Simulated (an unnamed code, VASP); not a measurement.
## One calculation of WS2, two programs

Contents of POSCAR:

```
WS2
1.0
    3.1167062074      0.0000000000      0.0000000000
   -1.5583531037      2.6991467517      0.0000000000
    0.0000000000      0.0000000000     30.8325707176
W S
1 2
Direct
    0.3333333333      0.6666666667      0.2918991116
    0.6666666667      0.3333333333      0.3431911602
    0.6666666667      0.3333333333      0.2406070629
```

File INCAR.step1:

```
PREC = Accurate ; ENCUT = 520
EDIFF = 1E-5 ; ISMEAR = 0
SIGMA = 0.01 ; LREAL = False
LASPH = True ; NELM = 80
ALGO = Normal ; ISIF = 2
LWAVE = True ; LDIPOL = True
IDIPOL = 3 ; DIPOL = 0.5 0.5 0.292
GGA = PE ; NBANDS = 20
```

INCAR.step2

```
PREC = Accurate ; ENCUT = 520
EDIFF = 1E-6 ; ISMEAR = 0
SIGMA = 0.01 ; LREAL = False
LASPH = True ; NELM = 80
ALGO = Normal ; ISIF = 2
LWAVE = False ; LCHARG = True
LDIPOL = True ; IDIPOL = 3
DIPOL = 0.5 0.5 0.292 ; GGA = PE
LHFCALC = True ; HFSCREEN = 0.2079
PRECFOCK = Normal ; LELF = True
LVHAR = True ; LVACPOTAV = True
ISTART = 1 ; NBANDS = 20
```

Contents of KPOINTS:

```
regular mesh
0
Gamma
  6 6 1
```

Input for the unnamed code:

```yaml
crystal:
  lattice:
    - [3.1167062074, 0.0, 0.0]
    - [-1.5583531037, 2.6991467517, 0.0]
    - [0.0, 0.0, 30.8325707176]
  atoms:
    - { symbol: W, position: [0.3333333333, 0.6666666667, 0.2918991116] }
    - { symbol: S, position: [0.6666666667, 0.3333333333, 0.3431911602] }
    - { symbol: S, position: [0.6666666667, 0.3333333333, 0.2406070629] }
  periodic: [true, true, false]
kpoints:
  mp_grid: { grid: [6, 6, 1] }
  band_path:
    path:
      - [0.0, 0.0, 0.0]
      - [0.5, 0.0, 0.0]
      - [0.3333333333, 0.3333333333, 0.0]
      - [0.166667, 0.166667, 0.0]
    npoints: 1
hamiltonian:
  xc: hse06
scf:
  occupations: { method: fixed }
  n_extra_bands: 4
output:
  forces: true
  stress: true
  eigenvalues: true
```

Change from the starting cell: hydrostatic strain -2.0%.

Alike in both runs: task single point; functional HSE06; k mesh 6 × 6 × 1; no spin polarisation.

|  | VASP | unnamed code |
| --- | --- | --- |
| version | VASP 6.6.1 | unnamed code |
| potentials or method | VASP PAW PBE potentials, release 64 (W_sv, S) | plane waves, PAW |
| plane-wave cutoff (eV) | 520 | 420 |
| occupations | gaussian, width 0.01 eV | fixed |
| valence electrons in the cell | 26 | 26 |

```csv
,VASP,unnamed code,unnamed code less VASP
gap on the k mesh at the Fermi level (eV),2.55,2.56,+0.011
rms of the force components (eV/Å),0.123,0.096,-0.0268
```

Atom by atom the forces differ by 0.027 eV/Å (rms over components). The unnamed code's warnings: stress exchange threshold loose, stress scf threshold loose.

Neither program's run includes spin-orbit coupling.

Time and hardware:

- unnamed code: 56 s of wall time on 4 threads of an Arm Neoverse V2, started by `dft run input.yaml --threads 4 --pin off --max-ram 5529MiB --backend cpu --events-out ev --progress --plain --runs-dir out`.

Each run was timed once on a host shared with other jobs, which can slow it. A run may also have computed things that aren't shown. The unnamed code was a development build. These times show the scale of the cost.
